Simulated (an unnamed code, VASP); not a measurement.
Yb in VASP and in the unnamed code

Contents of INCAR:

```
SYSTEM = Yb
PREC = Accurate
ENCUT = 520
EDIFF = 1E-7
ISMEAR = -1
SIGMA = 0.05
LREAL = .False.
LASPH = .True.
NELM = 150
ALGO = Fast
ISIF = 2
LWAVE = .False.
LCHARG = .False.
ISPIN = 2
MAGMOM = 1
LORBIT = 11
LMAXMIX = 6
GGA = PE
NBANDS = 22
```

File KPOINTS:

```
regular mesh
0
Gamma
  8 8 8
  0 0 0
```

The input POSCAR:

```
Yb
1.0
    0.0000000000      2.7060265364      2.7060265364
    2.7060265364      0.0000000000      2.7060265364
    2.7060265364      2.7060265364      0.0000000000
Yb
1
Direct
    0.0000000000      0.0000000000      0.0000000000
```

Contents of input.yaml:

```yaml
crystal:
  lattice:
    - [0.0, 2.7060265364, 2.7060265364]
    - [2.7060265364, 0.0, 2.7060265364]
    - [2.7060265364, 2.7060265364, 0.0]
  atoms:
    - { symbol: Yb, position: [0.0, 0.0, 0.0], spin: 1.0 }
kpoints:
  mp_grid: { grid: [8, 8, 8] }
scf:
  occupations: { method: fermi_dirac, width: 0.05 }
hamiltonian:
  xc: pbe
  pseudopotentials: { kind: all_electron, lapw: { basis_error: 0.0005 } }
magnetization:
  spin_polarized: true
output:
  forces: true
  stress: true
  eigenvalues: true
```

Change from the starting cell: volume scaled by 0.96.

Alike in both runs: task single point; functional PBE; k mesh 8 × 8 × 8; occupations fermi-dirac, width 0.05 eV; collinear spin.

|  | VASP | unnamed code |
| --- | --- | --- |
| version | VASP 6.6.1 | unnamed code |
| potentials or method | VASP PAW PBE potentials, release 64 (Yb), cutoff 520 eV | all-electron LAPW, scalar-relativistic |

```tsv
	VASP	unnamed code	unnamed code less VASP
gap on the k mesh at the Fermi level (eV)	none	none	-
pressure (GPa)	-1.7	-1.7	+0.03
net moment per atom (μB)	0.00	0.00	0.000
```

A gap of «none» marks a metal or a gap that the smearing closes. The unnamed code ran all-electron here, and VASP with PAW potentials.

Neither program's run includes spin-orbit coupling. Noted on the unnamed code's run: the open f shell may have settled in a state that isn't the lowest.

Time and hardware:

- unnamed code: 7.3 s of wall time on 2 threads of an Intel Xeon 6975P-C (Granite Rapids), started by `dft run input.yaml --threads 2 --pin off --max-ram 5120MiB --backend cpu --events-out ev --progress --plain --runs-dir out`.

Each time is that of a single run on a shared host, so it is rough. A run may also have computed things that aren't shown. The unnamed code was a development build. These times show the scale of the cost.
